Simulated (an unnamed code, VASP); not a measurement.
## Two plane-wave programs on YZr2

```
CELL_PARAMETERS angstrom
0.00000 4.29730 4.29730
4.29730 0.00000 4.29730
4.29730 4.29730 0.00000
ATOMIC_POSITIONS crystal
Y 0.00000 0.00000 0.00000
Y 0.25000 0.25000 0.25000
Zr 0.62500 0.62500 0.62500
Zr 0.12500 0.62500 0.62500
Zr 0.62500 0.62500 0.12500
Zr 0.62500 0.12500 0.62500
```

Alike in both runs: functional PBE; k mesh 4 × 4 × 4; occupations gaussian, width 0.1 eV; no spin polarisation.

The unnamed code relaxed the structure, and its values are those at the end. VASP's run is a single point on that final structure, the one shown.

|  | VASP | unnamed code |
| --- | --- | --- |
| version | VASP 6.6.1 | unnamed code |
| potentials or method | VASP PAW PBE potentials, release 64 (Y_sv, Zr_sv) | scalar-relativistic, plane waves, PAW |
| plane-wave cutoff (eV) | 520 | 420 |
| valence electrons in the cell | 70 | 70 |

The unnamed code gave:

* gap on the k mesh at the Fermi level (eV): none
* pressure (GPa): 0.3

**Question.** What did VASP give for the same quantities?

**Answer.** gap on the k mesh at the Fermi level (eV): none; pressure (GPa): 0.2.

A gap of «none» marks a metal or a gap that the smearing closes.

How long it took:

- unnamed code: 17 s of wall time on 1 thread of an Arm Neoverse V1, started by `dft run input.yaml --threads 1 --pin off --max-ram 2560MiB --backend cpu --events-out ev --progress --plain --runs-dir out`.

Each time is that of a single run on a shared host, so it is rough. The unnamed code's time covers its whole relaxation, of 5 steps. The unnamed code was a development build.
